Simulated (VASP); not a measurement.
Runs of VASP 6.6.1 on SmBeB4. The structure is that of space group P6/mmm (No. 191), or close to it. The cells are those of the table. 

| task | cell | k mesh | cutoff (eV) | gap on the mesh (eV) | pressure (GPa) | largest force (eV/Å) |
| --- | --- | --- | --- | --- | --- | --- |
| relaxation of cell and atoms | relaxed from a = 3.143, b = 3.143, c = 6.718 Å, angles 90.0, 90.0, 120.0°, 6 atoms | 6 × 6 × 4 | 600 | none | 0.5 | 0.03 |
| single point | a = 3.120, b = 3.120, c = 6.817 Å, angles 90.0, 90.0, 120.0°, 6 atoms | 6 × 6 × 4 | 520 | none | -9.3 | (b) |
| single point | a = 3.113, b = 3.113, c = 6.888 Å, angles 90.0, 90.0, 120.0°, 6 atoms | 12 × 12 × 6 | 520 | none | -9.6 | (a) |
| single point | a = 3.143, b = 3.143, c = 6.718 Å, angles 90.0, 90.0, 120.0°, 6 atoms | 6 × 6 × 4 | 520 | none | 9.6 | 2.47 |

Alike in all rows: level PBE; potentials or basis VASP PAW PBE potentials, release 64 (Sm, Be, B); no spin polarisation; smearing gaussian 0.1 eV.

Problem. Fill in the values left out.

Solution. (a) 0.18; (b) 0.23.

Caveats: some runs use coarse meshes; spin-orbit coupling is left out, which moves the levels of the heavy elements; without U or exact exchange the f levels are misplaced, which can close gaps and shift moments and volumes; the electronic state changed during the relaxation (some runs); forces of over 1 eV/Å act on the atoms, so gaps and moduli don't describe the material at rest (some runs).

A k mesh can miss the band edges, and the runs leave out spin-orbit coupling on Sm.

A gap of «none» marks levels without a gap at the run's occupations.

Wall time of the runs with 6 atoms in the input: PBE single point (3 runs), 61 s to 3.4 min each; PBE cell relaxation, 14 min. They ran on one MPI rank of Intel Xeon 6975P-C (Granite Rapids). Launch command: `mpirun -np 1 vasp_std > vasp.out`. Each time covers all that its run computed. The hosts were shared, so the times are rough.
